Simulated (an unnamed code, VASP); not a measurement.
**WC in VASP and in the unnamed code**

```
W C
1.0
     2.88494    0.00000    0.00000
    -1.44247    2.49843    0.00000
     0.00000    0.00000    2.81166
W C
1 1
Direct
  0.00000 0.00000 0.00000
  0.66667 0.33333 0.50000
```

Alike in both runs: functional LDA; k mesh 18 × 18 × 14; occupations fermi-dirac, width 0.15 eV; no spin polarisation.

The unnamed code relaxed the structure, and its values are those at the end. VASP's run is a single point on that final structure, the one shown.

|  | VASP | unnamed code |
| --- | --- | --- |
| version | VASP 6.6.1 | unnamed code |
| potentials or method | VASP PAW LDA potentials, release 64 (W_sv, C_h) | scalar-relativistic, plane waves, PAW |
| plane-wave cutoff (eV) | 1300 | 420 |
| valence electrons in the cell | 18 | 18 |

|  | VASP | unnamed code | unnamed code less VASP |
| --- | --- | --- | --- |
| gap on the k mesh at the Fermi level (eV) | none | none | - |
| pressure (GPa) | 2.5 | 0.0 | -2.50 |

The unnamed code warns that its potentials were made for another functional, while VASP's fit it. LDA's correlation is that of Perdew and Zunger in VASP and of Perdew and Wang (1992) in the unnamed code. A gap of «none» marks a metal or a gap that the smearing closes.

Neither program's run includes spin-orbit coupling.

Run times:

|  | VASP | unnamed code |
| --- | --- | --- |
| wall time | not given | 10 s |
| run on | 1 core | 4 threads |
| processor | Intel Xeon Platinum 8488C (Sapphire Rapids) | Arm Neoverse V1 |
| launch command | `mpirun -np 1 vasp_std > vasp.out` | `dft run input.yaml --threads 4 --pin off --max-ram 10240MiB --backend cpu --events-out ev --progress --plain --runs-dir out` |

Each run was timed once on a host shared with other jobs, which can slow it. The unnamed code's time covers its whole relaxation, of 4 steps. The unnamed code was a development build. These times show the scale of the cost.
